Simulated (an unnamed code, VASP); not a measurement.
Two plane-wave programs on NiO

```
Ni O
1.0
     0.00000    2.09131    2.09131
     4.18262    2.09131    2.09131
     4.18262    4.18262    0.00000
Ni O
2 2
Direct
  0.00000 0.00000 0.00000
  0.00000 0.00000 0.50000
  0.50000 0.50000 0.00000
  0.50000 0.50000 0.50000
```

Alike in both runs: task single point; functional LDA; k mesh 6 × 6 × 6; occupations gaussian, width 0.05 eV; collinear spin; Hubbard terms Ni d U = 4.2 eV.

|  | VASP | unnamed code |
| --- | --- | --- |
| version | VASP 6.6.1 | unnamed code |
| potentials or method | VASP PAW LDA potentials, release 64 (Ni_sv_GW, O) | scalar-relativistic, plane waves, PAW |
| plane-wave cutoff (eV) | 700 | 420 |
| valence electrons in the cell | 48 | 48 |

The unnamed code gave:

- gap on the k mesh at the Fermi level (eV): 0.72
- least direct gap on the mesh (eV): 1.51
- pressure (GPa): -7.7
- net moment per atom (μB): 0.00
- size of the moment on the site where the two differ most (μB): 1.65

**Question.** What did VASP give for the same quantities?

**Answer.** gap on the k mesh at the Fermi level (eV): 0.96; least direct gap on the mesh (eV): 1.77; pressure (GPa): -9.9; net moment per atom (μB): 0.00; size of the moment on the site where the two differ most (μB): 1.72.

LDA's correlation is that of Perdew and Zunger in VASP and of Perdew and Wang (1992) in the unnamed code. Site moments also hang on the region over which each program counts them. The programs project onto different local orbitals, so the same U acts differently, and such runs can settle in different states.

The k mesh is coarse, so the values compare programs but aren't converged.

Cost of the runs:

- unnamed code: 1.9 s of wall time on 4 threads of an Arm Neoverse V2, started by `dft run input.yaml --threads 4 --pin off --max-ram 9216MiB --backend cpu --events-out ev --progress --plain --runs-dir out`.

Each time is that of a single run on a host shared with other jobs, which can slow it. A run may also have computed things that aren't shown. The unnamed code was a development build. These times show the scale of the cost.
